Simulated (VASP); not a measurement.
Here is a VASP 6.6.1 calculation.

File INCAR:

```
SYSTEM = AlAu3
ALGO = Fast
EDIFF = 1E-6
ENCUT = 520
GGA = PE
ISIF = 2
ISMEAR = 0
LASPH = .TRUE.
LCHARG = .TRUE.
LELF = .TRUE.
LREAL = .FALSE.
LVHAR = .TRUE.
LWAVE = .FALSE.
NBANDS = 26
NELM = 100
PREC = Accurate
SIGMA = 0.1
```

File KPOINTS:

```
k-points
0
G
  12 12 12
  0 0 0
```

File POSCAR:

```
AlAu3
1.0
   -2.7015357309      2.7015357309      2.7015357309
    2.7015357309     -2.7015357309      2.7015357309
    2.7015357309      2.7015357309     -2.7015357309
Al Au
1 3
Direct
    0.0000000000      0.0000000000      0.0000000000
    0.5000000000      0.5000000000      0.0000000000
    0.5000000000      0.0000000000      0.5000000000
    0.0000000000      0.5000000000      0.5000000000
```

Potentials or basis: VASP PAW PBE potentials, release 64 (Al, Au).

Command:

```bash
$ cat potpaw_PBE.64/Al/POTCAR potpaw_PBE.64/Au/POTCAR > POTCAR
$ mpirun -np 1 vasp_std > vasp.out
```

Problem. Predict the pressure.

Solution. -0.2 GPa.

Problem. Predict the band gap on the k mesh.

Solution. Zero (band 18 reaches 8.24 eV, above the bottom of band 19 at 4.27 eV).

Caveat: spin-orbit coupling is left out, which moves the levels of the heavy elements.

The PBE single point behind this (4 atoms in its input) took 96 s (wall time) on one MPI rank of AMD EPYC 9R45 (Zen 5). The host was shared with other jobs, which can slow a run.
